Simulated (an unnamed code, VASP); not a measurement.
GaN in VASP and in the unnamed code

Contents of POSCAR:

```
GaN
1.0
    3.1831704293      0.0000000000      0.0000000000
   -1.5915852147      2.7567064564      0.0000000000
    0.0000000000      0.0000000000      5.1837795818
Ga N
2 2
Direct
    0.3333333333      0.6666666667     -0.0553386866
    0.6666666667      0.3333333333      0.4446613134
    0.3333333333      0.6666666667      0.4323386866
    0.6666666667      0.3333333333      0.9323386866
```

Contents of INCAR.step1:

```
SYSTEM = GaN
PREC = Accurate
ENCUT = 520
ISMEAR = 0
SIGMA = 0.01
LREAL = .False.
LASPH = .True.
NELM = 100
NBANDS = 26
GGA = PE
ALGO = Normal
EDIFF = 1E-4
LWAVE = .True.
LCHARG = .False.
```

File INCAR.step2:

```
SYSTEM = GaN
PREC = Accurate
ENCUT = 520
EDIFF = 1E-7
ISMEAR = 0
SIGMA = 0.01
LREAL = .False.
LASPH = .True.
NELM = 100
ALGO = Normal
ISIF = 2
LWAVE = .False.
LCHARG = .False.
METAGGA = R2SCAN
LMIXTAU = .True.
NBANDS = 26
ISTART = 1
```

The input KPOINTS:

```
Automatic mesh
0
Gamma
  15 15 8
  0 0 0
```

Input for the unnamed code:

```yaml
crystal:
  lattice:
    - [3.1831704293, 0.0, 0.0]
    - [-1.5915852147, 2.7567064564, 0.0]
    - [0.0, 0.0, 5.1837795818]
  atoms:
    - { symbol: Ga, position: [0.3333333333, 0.6666666667, -0.0553386866] }
    - { symbol: Ga, position: [0.6666666667, 0.3333333333, 0.4446613134] }
    - { symbol: "N", position: [0.3333333333, 0.6666666667, 0.4323386866] }
    - { symbol: "N", position: [0.6666666667, 0.3333333333, 0.9323386866] }
basis:
  ecutwfc: 600.0
  xc_grid: 2
kpoints:
  mp_grid: { grid: [15, 15, 8] }
hamiltonian:
  xc: r2scan
  pseudopotentials: { kind: paw, paw: { folder: soft_1 } }
scf:
  occupations: { method: fixed }
output:
  forces: true
  stress: true
  eigenvalues: true
  polarization: {}
```

Change from the starting cell: polar distortion scaled by 0.10.

Alike in both runs: task single point; functional r2SCAN; k mesh 15 × 15 × 8; no spin polarisation.

|  | VASP | unnamed code |
| --- | --- | --- |
| version | VASP 6.6.1 | unnamed code |
| potentials or method | VASP PAW PBE potentials, release 64 (Ga_d, N) | scalar-relativistic, plane waves, PAW |
| plane-wave cutoff (eV) | 520 | 600 |
| occupations | gaussian, width 0.01 eV | fixed |
| valence electrons in the cell | 36 | 36 |

```csv
,VASP,unnamed code,unnamed code less VASP
gap on the k mesh at the Fermi level (eV),2.38,2.38,+0.001
least direct gap on the mesh (eV),2.38,2.38,+0.001
pressure (GPa),11.4,10.2,-1.20
"traceless stress, the component that is largest in VASP (GPa)",-12.67,-11.24,+1.432
rms of the force components (eV/Å),0.210,0.204,-0.0066
```

VASP's potentials were made for PBE, not for r2SCAN. Atom by atom the forces differ by 0.007 eV/Å (rms over components).

Cost of the runs:

- unnamed code: 33 s of wall time on 4 threads of an AMD EPYC 7R43 (Zen 3), started by `dft run input.yaml --threads 4 --pin off --max-ram 10240MiB --backend cpu --events-out ev --progress --plain --runs-dir out`.

Each time is that of a single run on a host shared with other jobs, which can slow it. A time includes anything else that the run computed. The unnamed code was a development build.
